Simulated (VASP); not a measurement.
# Ir (Im-3m) in VASP: notebook

Runs on Ir. Level: r2SCAN. Tasks: single point, relaxation of cell and atoms.

All numbers are computed with VASP 6.6.1; they aren't measurements. Logs are shortened: lines on timing, memory, paths and dates and some standing lists are left out, and cuts for length are marked.

## Step 1: The cell of the first run

It takes space group Im-3m (No. 229, cubic). Conventional cell: a = 3.088 Å, b = 3.088 Å, c = 3.088 Å, α = 90.00°, β = 90.00°, γ = 90.00°. Within 3.5 Å of Ir (site symmetry m-3m) lie 14 Ir at 2.67 to 3.09 Å.

This isn't the form of Ir at room conditions, which is fcc.

## Step 2: Single point, r2SCAN

Contents of POSCAR:

```
Ir
1.0
   -1.5438930337      1.5438930337      1.5438930337
    1.5438930337     -1.5438930337      1.5438930337
    1.5438930337      1.5438930337     -1.5438930337
Ir
1
Direct
    0.0000000000      0.0000000000      0.0000000000
```

Contents of INCAR.step1:

```
SYSTEM = Ir
  PREC = Accurate
  ENCUT = 620
  ISMEAR = 0
  SIGMA = 0.1
  LREAL = .False.
  LASPH = .True.
  NELM = 120
  NBANDS = 14
  GGA = PE
  ALGO = Normal
  EDIFF = 1E-5
  LWAVE = .True.
  LCHARG = .False.
  GGA_COMPAT = .False.
```

Contents of INCAR.step2:

```
SYSTEM = Ir
  PREC = Accurate
  ENCUT = 620
  EDIFF = 1E-6
  ISMEAR = 0
  SIGMA = 0.1
  LREAL = .False.
  LASPH = .True.
  NELM = 120
  ALGO = Normal
  ISIF = 2
  LWAVE = .False.
  LCHARG = .False.
  METAGGA = R2SCAN
  LMIXTAU = .True.
  NBANDS = 14
  ISTART = 1
  GGA_COMPAT = .False.
```

Contents of KPOINTS:

```
regular mesh
0
Gamma
  18 18 18
  0 0 0
```

Potentials or basis: VASP PAW PBE potentials, release 64 (Ir_sv_GW).

Launch:

```console
cat potpaw_PBE.64/Ir_sv_GW/POTCAR > POTCAR
cp INCAR.step1 INCAR
mpirun -np 1 vasp_std > vasp.out
cp INCAR.step2 INCAR
mpirun -np 1 vasp_std > vasp.out
```

OUTCAR:

```text
SYSTEM = Ir
   PREC = Accurate
   ENCUT = 620
   EDIFF = 1E-6
   ISMEAR = 0
   LREAL = .False.
   LASPH = .True.
   NELM = 120
   ISIF = 2
   METAGGA = R2SCAN
   ISTART = 1

 ion  position               nearest neighbor table
   1  0.000  0.000  0.000-

  LATTYP: Found a body centered cubic cell.
 ALAT       =     3.0877860674

  Lattice vectors:

 A1 = (  -1.5438930337,   1.5438930337,   1.5438930337)
 A2 = (   1.5438930337,  -1.5438930337,   1.5438930337)
 A3 = (   1.5438930337,   1.5438930337,  -1.5438930337)

Analysis of symmetry for initial positions (statically):
=====================================================================
 Subroutine PRICEL returns:
 Original cell was already a primitive cell.

 Routine SETGRP: Setting up the symmetry group for a
 body centered cubic supercell.

 Subroutine GETGRP returns: Found 48 space group operations
 (whereof 48 operations were pure point group operations)
 out of a pool of 48 trial point group operations.

The static configuration has the point symmetry O_h .

Analysis of symmetry for dynamics (positions and initial velocities):
=====================================================================
 Subroutine PRICEL returns:
 Original cell was already a primitive cell.

 Routine SETGRP: Setting up the symmetry group for a
 body centered cubic supercell.

 Subroutine GETGRP returns: Found 48 space group operations
 (whereof 48 operations were pure point group operations)
 out of a pool of 48 trial point group operations.

The dynamic configuration has the point symmetry O_h .

 Subroutine INISYM returns: Found 48 space group operations
 (whereof 48 operations are pure point group operations),
 and found     1 'primitive' translations

----------------------------------------------------------------------------------------

                                     Primitive cell

  volume of cell :      14.7201

  direct lattice vectors                    reciprocal lattice vectors
    -1.543893034  1.543893034  1.543893034     0.000000000  0.323856633  0.323856633
     1.543893034 -1.543893034  1.543893034     0.323856633  0.000000000  0.323856633
     1.543893034  1.543893034 -1.543893034     0.323856633  0.323856633  0.000000000

  length of vectors
     2.674101176  2.674101176  2.674101176     0.458002443  0.458002443  0.458002443

  position of ions in fractional coordinates (direct lattice)
     0.000000000  0.000000000  0.000000000

  ion indices of the primitive-cell ions
   primitive index   ion index
                 1           1

----------------------------------------------------------------------------------------

 KPOINTS: regular mesh

Automatic generation of k-mesh.
 Grid dimensions read from file:
 generate k-points for:   18   18   18

 Generating k-lattice:

  Cartesian coordinates                     Fractional coordinates (reciprocal lattice)
     0.000000000  0.017992035  0.017992035     0.055555556  0.000000000  0.000000000
     0.017992035  0.000000000  0.017992035     0.000000000  0.055555556  0.000000000
     0.017992035  0.017992035  0.000000000     0.000000000  0.000000000  0.055555556

  Length of vectors
     0.025444580  0.025444580  0.025444580

  Shift w.r.t. Gamma in fractional coordinates (k-lattice)
     0.000000000  0.000000000  0.000000000

 Subroutine IBZKPT returns following result:
 ===========================================

 Found    195 irreducible k-points:

 Following reciprocal coordinates:
            Coordinates               Weight
  0.000000  0.000000  0.000000      1.000000
  0.055556  0.000000  0.000000     12.000000
  0.111111  0.000000  0.000000     12.000000
  0.166667  0.000000  0.000000     12.000000
  0.222222  0.000000  0.000000     12.000000
  0.277778  0.000000  0.000000     12.000000
[... 16 lines left out ...]
  0.333333  0.111111  0.000000     48.000000
  0.388889  0.111111 -0.000000     48.000000
 [... further k-points ...]
   k-points           NKPTS =    195   k-points in BZ     NKDIM =    195   number of bands    NBANDS=     14
   number of dos      NEDOS =    301   number of ions     NIONS =      1
   total plane-waves  NPLWV =  13824
   dimension x,y,z NGX =    24 NGY =   24 NGZ =   24
   dimension x,y,z NGXF=    48 NGYF=   48 NGZF=   48
   ions per type =               1
   NGX,Y,Z   is equivalent  to a cutoff of  14.92, 14.92, 14.92 a.u.
   NGXF,Y,Z  is equivalent  to a cutoff of  29.84, 29.84, 29.84 a.u.
 SYSTEM =  Ir
   PREC   = accura    normal or accurate (medium, high low for compatibility)
   ISTART =      1    job   : 0-new  1-cont  2-samecut
   ICHARG =      0    charge: 1-file 2-atom 10-const
   ISPIN  =      1    spin polarized calculation?
   LNONCOLLINEAR =      F non collinear calculations
   LSORBIT =      F    spin-orbit coupling
   LASPH  =      T    aspherical Exc in radial PAW
   ENCUT  =  620.0 eV  45.57 Ry    6.75 a.u.   5.43  5.43  5.43*2*pi/ulx,y,z
   NELM   =    120;   NELMIN=  2; NELMDL=  0     # of ELM steps
   EDIFF  = 0.1E-05   stopping-criterion for ELM
   LREAL  =      F    real-space projection
[... 7 lines left out ...]
   TEBEG  =    0.0;   TEEND  =   0.0 temperature during run
   PSTRESS=    0.0 pullay stress
   NELECT =      17.0000    total number of electrons
   NUPDOWN=      -1.0000    fix difference up-down
   EMIN   =  10.00;   EMAX   =-10.00  energy-range for DOS
   EFERMI =   0.00;   METHOD = LEGACY
   ISMEAR =     0;   SIGMA  =   0.10  broadening in eV -4-tet -1-fermi 0-gaus
   EFERMI_NEDOS =   21; number of points for ismear=-14 and -15
   IALGO  =     38    algorithm
   IMIX   =      4    mixing-type and parameters
     AMIX     =   0.40;   BMIX     =  1.00
     AMIX_MAG =   1.60;   BMIX_MAG =  1.00
  volume/ion in A,a.u.               =      14.72        99.34
  Fermi-wavevector in a.u.,A,eV,Ry     =   1.717594  3.245783 40.138960  2.950130
  Thomas-Fermi vector in A             =   2.794565
   LORBIT       =      0    0 simple, 1 ext, 2 COOP (PROOUT), +10 PAW based schemes
   METAGGA = R2SCAN    functional components
   LHFCALC =     F    Hartree Fock is set to
   AEXX    =    0.0000 exact exchange contribution
   IVDW    =     0    specifies the selected vdW correction
   LEPSILON=     F    determine dielectric tensor
   LRPA    =     F    only Hartree local field effects (RPA)
 non-spin polarized calculation
 Gauss-broadening in eV      SIGMA  =   0.10
  energy-cutoff  :      620.00
  volume of cell :       14.72
 maximum number of plane-waves:       533
 NGX is ok and might be reduce to    24
   NGX = 11   NGY = 11   NGZ = 11

 number of electron      17.0000000 magnetization

 Free energy of the ion-electron system (eV)
  ---------------------------------------------------
  ext. energy  EPLUGINS =         0.00000000
  ---------------------------------------------------
  free energy    TOTEN  =       -52.21452064 eV

  energy without entropy =      -52.19817669  energy(sigma->0) =      -52.20634867

 E-fermi :  11.6532     XC(G=0): -15.5846

 val. band max:       11.6492953870   @ k =  -0.3333   0.3333   0.0556
 cond. band min:      11.6545112409   @ k =   0.2778   0.2222   0.1111
 fundamental gap:      0.0052158540
 Fermi energy:        11.6532084798

 k-point     1 :       0.0000    0.0000    0.0000
  band No.  band energies     occupation
      1     -82.8062      2.00000
      2     -38.6662      2.00000
      3     -38.6662      2.00000
      4     -38.6662      2.00000
      5       0.8594      2.00000
      6       8.0403      2.00000
      7       8.0403      2.00000
      8       8.0403      2.00000
      9      11.0977      2.00000
     10      11.0977      2.00000
     11      28.7443      0.00000
     12      28.7443      0.00000
     13      28.7443      0.00000
     14      40.7562      0.00000

 k-point     2 :       0.0556    0.0000    0.0000
  band No.  band energies     occupation
      1     -82.8041      2.00000
      2     -38.6899      2.00000
      3     -38.6741      2.00000
      4     -38.6662      2.00000
      5       1.0062      2.00000
      6       7.9732      2.00000
      7       8.0363      2.00000
      8       8.1671      2.00000
      9      11.0046      2.00000
     10      11.1018      2.00000
     11      28.8345      0.00000
     12      28.9532      0.00000
     13      28.9727      0.00000
     14      38.9808      0.00000

 k-point     3 :       0.1111    0.0000    0.0000
  band No.  band energies     occupation
      1     -82.7981      2.00000
      2     -38.7573      2.00000
      3     -38.6968      2.00000
      4     -38.6662      2.00000
      5       1.4326      2.00000
      6       7.7850      2.00000
      7       8.0111      2.00000
      8       8.5427      2.00000
      9      10.7877      2.00000
     10      11.1170      2.00000
     11      29.0251      0.00000
     12      29.4257      0.00000
     13      29.6416      0.00000
     14      37.0403      0.00000
[... 324 lines left out ...]
 k-point    23 :       0.3333    0.1111    0.0000
  band No.  band energies     occupation
      1     -82.7434      2.00000
      2     -39.3177      2.00000
      3     -38.9131      2.00000
      4     -38.6987      2.00000
      5       4.4967      2.00000
      6       6.4620      2.00000
      7       8.8776      2.00000
      8      10.8242      2.00000
      9      11.7152      0.38086
     10      13.9168      0.00000
     11      22.2314      0.00000
     12      26.0872      0.00000
     13      29.4104      0.00000
     14      35.6512      0.00000

 k-point    24 :       0.3889    0.1111   -0.0000
  band No.  band energies     occupation
      1     -82.7378      2.00000
      2     -39.3706      2.00000
      3     -38.9401      2.00000
      4     -38.6991      2.00000
      5       4.4662      2.00000
      6       6.3370      2.00000
      7       9.6388      2.00000
      8      10.8978      2.00000
      9      12.0140      0.00000
     10      14.8991      0.00000
     11      20.4498      0.00000
     12      25.5137      0.00000
     13      28.4868      0.00000
     14      36.2924      0.00000

 [... further k-points ...]
[... 5 lines left out ...]
  --------------------------------------------------------------------------------------
  -------------------------------------------------------------------------------------
  Total       -0.0775705     -0.0775705     -0.0775705     -0.0000000     -0.0000000      0.0000000
  in kB       -8.4429792     -8.4429792     -8.4429792     -0.0000000     -0.0000000      0.0000000
  external PRESSURE =      -8.4429792 kB  Pullay stress =       0.0000000 kB

 VOLUME and BASIS-vectors are now :
 -----------------------------------------------------------------------------
  energy-cutoff  :      620.00
  volume of cell :       14.72
      direct lattice vectors                 reciprocal lattice vectors
    -1.543893034  1.543893034  1.543893034     0.000000000  0.323856633  0.323856633
     1.543893034 -1.543893034  1.543893034     0.323856633  0.000000000  0.323856633
     1.543893034  1.543893034 -1.543893034     0.323856633  0.323856633  0.000000000

 POSITION                                       TOTAL-FORCE (eV/Angst)
 -----------------------------------------------------------------------------------
      0.00000      0.00000      0.00000         0.000000     -0.000000      0.000000
 -----------------------------------------------------------------------------------
    total drift:                               -0.000000     -0.000000      0.000000

  FREE ENERGIE OF THE ION-ELECTRON SYSTEM (eV)
  ---------------------------------------------------
  free  energy   TOTEN  =       -52.2145206411 eV

  energy  without entropy=      -52.1981766897  energy(sigma->0) =      -52.20634867
```

Wall time 1.7 min (1 thread of AMD EPYC 9R45 (Zen 5), shared host); peak memory 0.16 GiB.

What came out:

- Free energy: -52.2145 eV
- Pressure: -0.8 GPa
- Band gap on the k mesh: zero (an odd number of electrons rules out a gap without spin polarisation)

Caveat: the PAW data sets were made with another functional, which shifts forces and pressure a little; spin-orbit coupling is left out, which moves the levels of the heavy elements.

## Step 3: Relaxation of cell and atoms, r2SCAN

This run uses another cell than the first one, of 13.26 Å³/atom.

Contents of POSCAR:

```
Ir
1.0
   -1.4908760851      1.4908760851      1.4908760851
    1.4908760851     -1.4908760851      1.4908760851
    1.4908760851      1.4908760851     -1.4908760851
Ir
1
Direct
    0.0000000000      0.0000000000      0.0000000000
```

Edit INCAR.step1 of step 2 so:

```diff
@@ -8,3 +8,2 @@
   NELM = 120
-  NBANDS = 14
   GGA = PE
@@ -15 +14,6 @@
   GGA_COMPAT = .False.
+  IBRION = 2
+  ISIF = 3
+  EDIFFG = -0.005
+  NELMIN = 4
+  NSW = 100
```

Contents of INCAR.step2:

```
SYSTEM = Ir
  PREC = Accurate
  ENCUT = 620
  EDIFF = 1E-7
  ISMEAR = 0
  SIGMA = 0.1
  LREAL = .False.
  LASPH = .True.
  NELM = 120
  ALGO = Normal
  ISIF = 3
  LWAVE = .False.
  LCHARG = .False.
  METAGGA = R2SCAN
  LMIXTAU = .True.
  IBRION = 2
  NSW = 80
  EDIFFG = -0.05
  ISTART = 1
  GGA_COMPAT = .False.
  NELMIN = 4
```

Contents of KPOINTS:

```
regular mesh
0
Gamma
  10 10 10
  0 0 0
```

Potentials or basis: VASP PAW PBE potentials, release 64 (Ir_sv_GW).

Launch:

```console
cat potpaw_PBE.64/Ir_sv_GW/POTCAR > POTCAR
cp INCAR.step1 INCAR
mpirun -np 1 vasp_std > vasp.out
cp INCAR.step2 INCAR
mpirun -np 1 vasp_std > vasp.out
```

Run time: 4.8 min. Hardware: 1 thread of Intel Xeon Platinum 8259CL at 2.50GHz (Skylake/Cascade Lake), shared host; peak memory 0.16 GiB.

It converged, with:

- Free energy: -52.2225 eV
- Relaxed volume: 14.65 Å³/atom
- Relaxed cell: a = 2.670 Å, b = 2.670 Å, c = 2.670 Å, α = 109.47°, β = 109.47°, γ = 109.47°
- Space group after relaxing (to 0.1 Å): Im-3m (No. 229)
- Pressure after relaxing: 0.0 GPa
- Band gap on the k mesh: zero (an odd number of electrons rules out a gap without spin polarisation)

Final structure:
```yaml
crystal:
  lattice:
    - [-1.54145, 1.54145, 1.54145]
    - [1.54145, -1.54145, 1.54145]
    - [1.54145, 1.54145, -1.54145]
  atoms:
    - { symbol: Ir, position: [0.00000, 0.00000, 0.00000] }
```

Levels at points of the mesh, in eV from the Fermi level:
| k point | band 4 | band 5 | band 6 | band 7 | band 8 | band 9 | band 10 | band 11 | band 12 |
| --- | --- | --- | --- | --- | --- | --- | --- | --- | --- |
| (0.00, 0.00, 0.00) | -50.33 | -10.85 | -3.64 | -3.64 | -3.64 | -0.57 | -0.57 | 17.08 | 17.08 |
| (0.50, 0.00, 0.00) | -50.33 | -7.64 | -5.52 | -0.72 | -0.06 | 0.02 | 2.34 | 8.37 | 13.33 |
| (0.50, 0.50, 0.50) | -50.88 | -7.21 | -7.21 | 1.63 | 1.63 | 1.63 | 8.25 | 8.25 | 8.25 |

Caveat: the PAW data sets were made with another functional, which shifts forces and pressure a little; spin-orbit coupling is left out, which moves the levels of the heavy elements.

## Step 4: Single point, r2SCAN

This run uses another cell than the first one, of 13.26 Å³/atom.

POSCAR is that of step 3.

Contents of INCAR.step1:

```
SYSTEM = Ir
PREC = Accurate ; ENCUT = 620
ISMEAR = 0 ; SIGMA = 0.1
LREAL = .False. ; LASPH = .True.
NELM = 120 ; NBANDS = 14
GGA = PE ; ALGO = Normal
EDIFF = 1E-5 ; LWAVE = .True.
LCHARG = .False. ; GGA_COMPAT = .False.
```

Contents of INCAR.step2:

```
SYSTEM = Ir
PREC = Accurate ; ENCUT = 620
EDIFF = 1E-6 ; ISMEAR = 0
SIGMA = 0.1 ; LREAL = .False.
LASPH = .True. ; NELM = 120
ALGO = Normal ; ISIF = 2
LWAVE = .False. ; LCHARG = .True.
METAGGA = R2SCAN ; LMIXTAU = .True.
LELF = .True. ; LVHAR = .True.
NBANDS = 14 ; ISTART = 1
GGA_COMPAT = .False.
```

Contents of KPOINTS:

```
regular mesh
0
Gamma
  8 8 8
  0 0 0
```

Launch:

```console
cat potpaw_PBE.64/Ir_sv_GW/POTCAR > POTCAR
cp INCAR.step1 INCAR
mpirun -np 1 vasp_std > vasp.out
cp INCAR.step2 INCAR
mpirun -np 1 vasp_std > vasp.out
```

Wall time 21 s (1 thread of Intel Xeon Platinum 8375C at 2.90GHz (Ice Lake), shared host); peak memory 0.15 GiB.

It converged, with:

```
Free energy            : -52.0205 eV
Pressure               : 44.4 GPa
Band gap on the k mesh : zero (an odd number of electrons rules out a gap without spin polarisation)
```

Levels at points of the mesh, in eV from the Fermi level:
```tsv
k point	band 4	band 5	band 6	band 7	band 8	band 9	band 10	band 11	band 12	band 13
(0.00, 0.00, 0.00)	-50.48	-11.89	-4.22	-4.22	-4.22	-0.69	-0.69	16.98	16.98	16.98
(0.50, 0.00, 0.00)	-50.48	-8.72	-6.40	-0.82	-0.12	-0.04	2.78	9.63	13.28	18.43
(0.50, 0.50, 0.50)	-51.25	-8.40	-8.40	1.92	1.92	1.92	8.69	8.69	8.69	17.36
```

Caveat: the k points lie up to 0.37 Å⁻¹ apart, too coarse for converged energies and pressures of a metal; the PAW data sets were made with another functional, which shifts forces and pressure a little; spin-orbit coupling is left out, which moves the levels of the heavy elements.

## Step 5: Summary

| task | cell | k mesh | gap on the mesh (eV) | pressure (GPa) |
| --- | --- | --- | --- | --- |
| single point | a = 2.674 Å, angles 109.5°, 1 atom | 18 × 18 × 18 | none | -0.8 |
| relaxation of cell and atoms | relaxed from a = 2.582 Å, angles 109.5°, 1 atom | 10 × 10 × 10 | none | 0.0 |
| single point | a = 2.582 Å, angles 109.5°, 1 atom | 8 × 8 × 8 | none | 44.4 |

Alike in all rows: level r2SCAN; potentials or basis VASP PAW PBE potentials, release 64 (Ir_sv_GW); no spin polarisation; cutoff (eV) 620; smearing gaussian 0.1 eV.

Caveats: some runs use coarse meshes; the PAW data sets were made with another functional, which shifts forces and pressure a little; spin-orbit coupling is left out, which moves the levels of the heavy elements.

Absolute energies hang on the potentials; compare differences alone.

The gap in the log of VASP goes by the Fermi energy; the results here count the filled bands.